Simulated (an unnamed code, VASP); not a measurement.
## Two plane-wave programs on SnS2

The input INCAR:

```
SYSTEM = SnS2
PREC = Accurate
ENCUT = 500
EDIFF = 1E-6
ISMEAR = 0
SIGMA = 0.05
LREAL = .False.
LASPH = .True.
NELM = 120
ALGO = Normal
ISIF = 2
LWAVE = .False.
LCHARG = .False.
GGA = PE
IVDW = 12
NBANDS = 20
GGA_COMPAT = .False.
```

KPOINTS

```
regular mesh
0
Gamma
  12 12 6
  0 0 0
```

The input POSCAR:

```
SnS2
1.0
    3.6697414776      0.0000000000      0.0000000000
   -1.8348707388      3.1463084515      0.0000000000
    0.0000000000      0.0000000000      5.7999210185
Sn S
1 2
Direct
    0.0000000000      0.0000000000      0.0000000000
    0.6666666667      0.3333333333      0.2548559188
    0.3333333333      0.6666666667      0.7451440812
```

Input for the unnamed code:

```yaml
crystal:
  lattice:
    - [3.6697414776, 0.0, 0.0]
    - [-1.8348707388, 3.1463084515, 0.0]
    - [0.0, 0.0, 5.7999210185]
  atoms:
    - { symbol: Sn, position: [0.0, 0.0, 0.0] }
    - { symbol: S, position: [0.6666666667, 0.3333333333, 0.2548559188] }
    - { symbol: S, position: [0.3333333333, 0.6666666667, 0.7451440812] }
basis:
  ecutwfc: 420
kpoints:
  mp_grid: { grid: [12, 12, 6] }
hamiltonian:
  xc: pbe
  dispersion: d3bj
scf:
  occupations: { method: gaussian, width: 0.05 }
output:
  forces: true
  stress: true
  eigenvalues: true
```

Change from the starting cell: strain -0.0100 x Voigt [0, 1, 0, 0, 0, 0], atoms carried along.

Alike in both runs: task single point; functional PBE; dispersion D3(BJ); k mesh 12 × 12 × 6; occupations gaussian, width 0.05 eV; no spin polarisation.

|  | VASP | unnamed code |
| --- | --- | --- |
| version | VASP 6.6.1 | unnamed code |
| potentials or method | VASP PAW PBE potentials, release 64 (Sn_d, S) | scalar-relativistic, plane waves, PAW |
| plane-wave cutoff (eV) | 500 | 420 |
| valence electrons in the cell | 26 | 26 |

VASP gave:

| Quantity | Value |
| --- | --- |
| gap on the k mesh at the Fermi level (eV) | 1.25 |
| least direct gap on the mesh (eV) | 1.83 |
| pressure (GPa) | 0.7 |
| traceless stress, the component that is largest in VASP (GPa) | 0.61 |
| rms of the force components (eV/Å) | 0.026 |

Q: Estimate the unnamed code's values.

A: gap on the k mesh at the Fermi level (eV): 1.24; least direct gap on the mesh (eV): 1.80; pressure (GPa): 0.8; traceless stress, the component that is largest in VASP (GPa): 0.62; rms of the force components (eV/Å): 0.030.

Atom by atom the forces differ by 0.004 eV/Å (rms over components).

How long it took:

|  | unnamed code | VASP |
| --- | --- | --- |
| wall time | 14 s | not given |
| run on | 1 thread | 1 core |
| processor | Intel Xeon Platinum 8259CL (Skylake/Cascade Lake) | virtual AMD Turin |
| launch command | `dft run input.yaml --threads 1 --pin off --max-ram 2560MiB --backend cpu --events-out ev --progress --plain --runs-dir out` | `mpirun -np 1 vasp_std > vasp.out` |

Each time is that of a single run on a host shared with other jobs, which can slow it. A run may also have computed things that aren't shown. The unnamed code was a development build. These times show the scale of the cost.
